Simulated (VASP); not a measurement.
# Nb (Im-3m) in VASP: elastic constants with LDA

Aim: the elastic constants of Nb with LDA.

Everything below comes from runs of VASP 6.6.1. Logs are shortened: lines on timing, memory, paths and dates and some standing lists are left out, and cuts for length are marked.

**1. The cell of the first run**

It takes space group Im-3m (No. 229, cubic). The conventional cell has a = 3.174 Å, b = 3.174 Å, c = 3.174 Å, α = 90.00°, β = 90.00°, γ = 90.00°. Within 3.6 Å of Nb (site symmetry m-3m) lie 14 Nb at 2.75 to 3.17 Å.

**2. Elastic constants, LDA**

INCAR

```
SYSTEM = Nb
ALGO = Normal
EDIFF = 1E-8
ENCUT = 500
GGA_COMPAT = .FALSE.
IBRION = 6
ISIF = 3
ISMEAR = -1
LASPH = .TRUE.
LCHARG = .FALSE.
LREAL = .FALSE.
LWAVE = .FALSE.
NELM = 120
NFREE = 2
NSW = 1
POTIM = 0.015
PREC = Accurate
SIGMA = 0.08
```

KPOINTS

```
k-points
0
G
  24 24 24
  0 0 0
```

POSCAR

```
Nb
1.0
   -1.5868811016      1.5868811016      1.5868811016
    1.5868811016     -1.5868811016      1.5868811016
    1.5868811016      1.5868811016     -1.5868811016
Nb
1
Direct
    0.0000000000      0.0000000000      0.0000000000
```

Potentials or basis: VASP PAW LDA potentials, release 64 (Nb_sv).

On the command line:

```
cat potpaw_LDA.64/Nb_sv/POTCAR > POTCAR
mpirun -np 1 vasp_std > vasp.out
```

OUTCAR:

```text
SYSTEM = Nb
   EDIFF = 1E-8
   ENCUT = 500
   IBRION = 6
   ISIF = 3
   ISMEAR = -1
   LASPH = .TRUE.
   LREAL = .FALSE.
   NELM = 120
   NFREE = 2
   NSW = 1
   POTIM = 0.015
   PREC = Accurate

 ion  position               nearest neighbor table
   1  0.000  0.000  0.000-

  LATTYP: Found a body centered cubic cell.
 ALAT       =     3.1737622032

  Lattice vectors:

 A1 = (  -1.5868811016,   1.5868811016,   1.5868811016)
 A2 = (   1.5868811016,  -1.5868811016,   1.5868811016)
 A3 = (   1.5868811016,   1.5868811016,  -1.5868811016)

Analysis of symmetry for initial positions (statically):
=====================================================================
 Subroutine PRICEL returns:
 Original cell was already a primitive cell.

 Routine SETGRP: Setting up the symmetry group for a
 body centered cubic supercell.

 Subroutine GETGRP returns: Found 48 space group operations
 (whereof 48 operations were pure point group operations)
 out of a pool of 48 trial point group operations.

The static configuration has the point symmetry O_h .

Analysis of symmetry for dynamics (positions and initial velocities):
=====================================================================
 Subroutine PRICEL returns:
 Original cell was already a primitive cell.

 Routine SETGRP: Setting up the symmetry group for a
 body centered cubic supercell.

 Subroutine GETGRP returns: Found 48 space group operations
 (whereof 48 operations were pure point group operations)
 out of a pool of 48 trial point group operations.

The dynamic configuration has the point symmetry O_h .

 Subroutine INISYM returns: Found 48 space group operations
 (whereof 48 operations are pure point group operations),
 and found     1 'primitive' translations

----------------------------------------------------------------------------------------

                                     Primitive cell

  volume of cell :      15.9843

  direct lattice vectors                    reciprocal lattice vectors
    -1.586881102  1.586881102  1.586881102     0.000000000  0.315083467  0.315083467
     1.586881102 -1.586881102  1.586881102     0.315083467  0.000000000  0.315083467
     1.586881102  1.586881102 -1.586881102     0.315083467  0.315083467  0.000000000

  length of vectors
     2.748558694  2.748558694  2.748558694     0.445595313  0.445595313  0.445595313

  position of ions in fractional coordinates (direct lattice)
     0.000000000  0.000000000  0.000000000

  ion indices of the primitive-cell ions
   primitive index   ion index
                 1           1

----------------------------------------------------------------------------------------

 KPOINTS: k-points

Automatic generation of k-mesh.
 Grid dimensions read from file:
 generate k-points for:   24   24   24

 Generating k-lattice:

  Cartesian coordinates                     Fractional coordinates (reciprocal lattice)
     0.000000000  0.013128478  0.013128478     0.041666667  0.000000000  0.000000000
     0.013128478  0.000000000  0.013128478     0.000000000  0.041666667  0.000000000
     0.013128478  0.013128478  0.000000000     0.000000000  0.000000000  0.041666667
[... 96 lines left out ...]

 number of electron      13.0000001 magnetization

 Free energy of the ion-electron system (eV)
  ---------------------------------------------------
  ext. energy  EPLUGINS =         0.00000000
  ---------------------------------------------------
  free energy    TOTEN  =       -11.22031561 eV

  energy without entropy =      -11.19326843  energy(sigma->0) =      -11.20679202

------------------------ aborting loop because EDIFF is reached ----------------------------------------

  FORCE on cell =-STRESS in cart. coord.  units (eV):
  Direction    XX          YY          ZZ          XY          YZ          ZX
  --------------------------------------------------------------------------------------
  -------------------------------------------------------------------------------------
  Total        1.4774695      1.4774695      1.4774695      0.0000000      0.0000000      0.0000000
  in kB      148.0934882    148.0934882    148.0934882      0.0000000      0.0000000      0.0000000
  external PRESSURE =     148.0934882 kB  Pullay stress =       0.0000000 kB
[... 86 lines left out ...]
  FREE ENERGIE OF THE ION-ELECTRON SYSTEM (eV)
  ---------------------------------------------------
  free  energy   TOTEN  =       -11.1941802216 eV

  energy  without entropy=      -11.1675408142  energy(sigma->0) =      -11.18086052

[... ionic steps 4 to 12 ...]

--------------------------------------- Ionic step       13  -------------------------------------------

 number of electron      13.0000001 magnetization

------------------------ aborting loop because EDIFF is reached ----------------------------------------
[... 65 lines left out ...]
--------------------------------------- Ionic step       15  -------------------------------------------

 number of electron      13.0000001 magnetization

 Free energy of the ion-electron system (eV)
  ---------------------------------------------------
  ext. energy  EPLUGINS =         0.00000000
  ---------------------------------------------------
  free energy    TOTEN  =       -11.22031542 eV

  energy without entropy =      -11.19326823  energy(sigma->0) =      -11.20679182

 E-fermi :  12.7733     XC(G=0): -13.3403

 val. band max:       12.7708275453   @ k =  -0.3333   0.3750   0.0833
 cond. band min:      12.7767473755   @ k =  -0.1250   0.1667   0.0417
 fundamental gap:      0.0059198303
 Fermi energy:        12.7732882787

 k-point     1 :       0.0000    0.0000    0.0000
  band No.  band energies     occupation
      1     -41.2146      2.00000
      2     -16.3445      2.00000
      3     -16.3445      2.00000
      4     -16.3445      2.00000
      5       6.6611      2.00000
      6      13.0382      0.07033
      7      13.0382      0.07033
      8      13.0382      0.07033
      9      16.3576      0.00000
     10      16.3576      0.00000
[... 287 lines left out ...]
 k-point    24 :       0.4583    0.0417   -0.0000
  band No.  band energies     occupation
      1     -40.8120      2.00000
      2     -18.3036      2.00000
      3     -16.9635      2.00000
      4     -16.3851      2.00000
      5       8.5621      2.00000
      6      10.7057      2.00000
      7      15.4595      0.00000
      8      16.4589      0.00000
      9      17.4088      0.00000
     10      20.2299      0.00000

 [... further k-points ...]

------------------------ aborting loop because EDIFF is reached ----------------------------------------

  FORCE on cell =-STRESS in cart. coord.  units (eV):
  Direction    XX          YY          ZZ          XY          YZ          ZX
  --------------------------------------------------------------------------------------
  -------------------------------------------------------------------------------------
  Total        1.4774016      1.4774016      1.4774016      0.0000000      0.0000000      0.0000000
  in kB      148.0866802    148.0866802    148.0866802      0.0000000      0.0000000      0.0000000
  external PRESSURE =     148.0866802 kB  Pullay stress =       0.0000000 kB
[... 16 lines left out ...]
  FREE ENERGIE OF THE ION-ELECTRON SYSTEM (eV)
  ---------------------------------------------------
  free  energy   TOTEN  =       -11.2203154162 eV

  energy  without entropy=      -11.1932682266  energy(sigma->0) =      -11.20679182

 INTERNAL STRAIN TENSORS FROM STRAINED CELLS
 ============================================

 INTERNAL STRAIN TENSOR FOR ION    1 for displacements in x,y,z  (eV/Angst):
          X           Y           Z          XY          YZ          ZX
  --------------------------------------------------------------------------------
  x     0.00000     0.00000     0.00000     0.00000    -0.00000    -0.00000
  y     0.00000    -0.00000     0.00000     0.00000     0.00000     0.00000
  z     0.00000    -0.00000    -0.00000    -0.00000     0.00000     0.00000

 INTERNAL STRAIN TENSORS FROM DISPLACED ATOMS
 ============================================

 INTERNAL STRAIN TENSOR FOR ION    1 for displacements in x,y,z  (eV/Angst):
          X           Y           Z          XY          YZ          ZX
  --------------------------------------------------------------------------------
  x     0.00000     0.00000     0.00000     0.00000     0.00000     0.00000
  y     0.00000     0.00000     0.00000     0.00000     0.00000     0.00000
  z     0.00000     0.00000     0.00000     0.00000     0.00000     0.00000

 Eigenvectors and eigenvalues of the dynamical matrix
 ----------------------------------------------------

   1 f  =    0.000000 THz     0.000000 2PiTHz    0.000000 cm-1     0.000000 meV
             X         Y         Z           dx          dy          dz
      0.000000  0.000000  0.000000    -0.868087    0.496412    0.000000

   2 f  =    0.000000 THz     0.000000 2PiTHz    0.000000 cm-1     0.000000 meV
             X         Y         Z           dx          dy          dz
      0.000000  0.000000  0.000000     0.000000    0.000000    1.000000

   3 f  =    0.000000 THz     0.000000 2PiTHz    0.000000 cm-1     0.000000 meV
             X         Y         Z           dx          dy          dz
      0.000000  0.000000  0.000000     0.496412    0.868087    0.000000

--------------------------------------------------------------------------------------------------------

 ELASTIC MODULI CONTR FROM IONIC RELAXATION (kBar)
 Direction    XX          YY          ZZ          XY          YZ          ZX
 --------------------------------------------------------------------------------
 XX           0.0000      0.0000      0.0000      0.0000      0.0000      0.0000
 YY           0.0000      0.0000      0.0000      0.0000      0.0000      0.0000
 ZZ           0.0000      0.0000      0.0000      0.0000      0.0000      0.0000
 XY           0.0000      0.0000      0.0000      0.0000      0.0000      0.0000
 YZ           0.0000      0.0000      0.0000      0.0000      0.0000      0.0000
 ZX           0.0000      0.0000      0.0000      0.0000      0.0000      0.0000
 --------------------------------------------------------------------------------

 TOTAL ELASTIC MODULI (kBar)
 Direction    XX          YY          ZZ          XY          YZ          ZX
 --------------------------------------------------------------------------------
 XX        3337.6341   1806.4791   1806.4791      0.0000     -0.0000     -0.0000
 YY        1806.4791   3337.6341   1806.4791      0.0000     -0.0000      0.0000
 ZZ        1806.4791   1806.4791   3337.6341     -0.0000      0.0000      0.0000
 XY           0.0000      0.0000     -0.0000    159.1462     -0.0000     -0.0000
 YZ          -0.0000     -0.0000      0.0000     -0.0000    159.1462     -0.0000
 ZX          -0.0000      0.0000      0.0000     -0.0000     -0.0000    159.1462
 --------------------------------------------------------------------------------
```

Run time: 24 min. Hardware: 1 thread of Intel Xeon 6975P-C (Granite Rapids), shared host; peak memory 1 GiB.

Results:

- Elastic constants C11, C12, C44: 349, 195, 16 GPa
- Voigt bulk modulus: 246 GPa

Elastic tensor in Voigt notation (GPa, in the Cartesian axes of the cell as first typed):
```
349 195 195   0   0   0
195 349 195   0   0   0
195 195 349   0   0   0
  0   0   0  16   0   0
  0   0   0   0  16   0
  0   0   0   0   0  16
```

Clamped-ion elastic tensor (GPa):
```
349 195 195   0   0   0
195 349 195   0   0   0
195 195 349   0   0   0
  0   0   0  16   0   0
  0   0   0   0  16   0
  0   0   0   0   0  16
```

Pressure term: the cell is under a pressure of 14.8 GPa, the mean of the first three numbers on the first "in kB" line of OUTCAR. With IBRION = 6, VASP's tables follow a convention in which the nine constants of the upper-left block (C11, C12, …, C33) lack the cell's pressure, while stability, moduli and sound speeds follow from the slopes of stress against strain, which include it. So 14.8 GPa was added to those nine, and the others, such as C44, are unchanged. That makes C11 349 GPa in place of 334, and the Voigt bulk modulus 246 GPa in place of 232. The table in the OUTCAR excerpt is as VASP printed it.

Caveat: the cell is under stress, which shifts elastic constants.
